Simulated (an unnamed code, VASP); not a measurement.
# Sn2S3: VASP beside the unnamed code

```
Sn S
1.0
     3.91757    0.00000    0.00000
    -1.95879    3.39272    0.00000
     0.00000    0.00000    9.47164
Sn S
2 3
Cartesian
  0.0000 2.2618 1.7156
  1.9588 1.1309 7.7560
  0.0000 0.0000 0.0000
  0.0000 2.2618 6.3975
  1.9588 1.1309 3.0742
```

Alike in both runs: functional PBE; k mesh 6 × 6 × 4; occupations gaussian, width 0.1 eV; no spin polarisation.

The unnamed code relaxed the structure, and its values are those at the end. VASP's run is a single point on that final structure, the one shown.

|  | VASP | unnamed code |
| --- | --- | --- |
| version | VASP 6.6.1 | unnamed code |
| potentials or method | VASP PAW PBE potentials, release 64 (Sn_d, S), cutoff 520 eV | scalar-relativistic, plane waves, PAW |
| valence electrons in the cell | 46 | 46 |

```tsv
	VASP	unnamed code	unnamed code less VASP
gap on the k mesh at the Fermi level (eV)	none	none	-
pressure (GPa)	-0.1	-0.1	+0.07
```

A gap of «none» marks a metal or a gap that the smearing closes.

Cost of the runs:

|  | VASP | unnamed code |
| --- | --- | --- |
| wall time | not given | 79 s |
| run on | 1 core | 1 thread |
| processor | AMD EPYC 9R45 (Zen 5) | Arm Neoverse V1 |
| launch command | `mpirun -np 1 vasp_std > vasp.out` | `dft run input.yaml --threads 1 --pin off --max-ram 2560MiB --backend cpu --events-out ev --progress --plain --runs-dir out` |

Each run was timed once on a shared host, so it is rough. The unnamed code's time covers its whole relaxation, of 14 steps. The unnamed code was a development build.
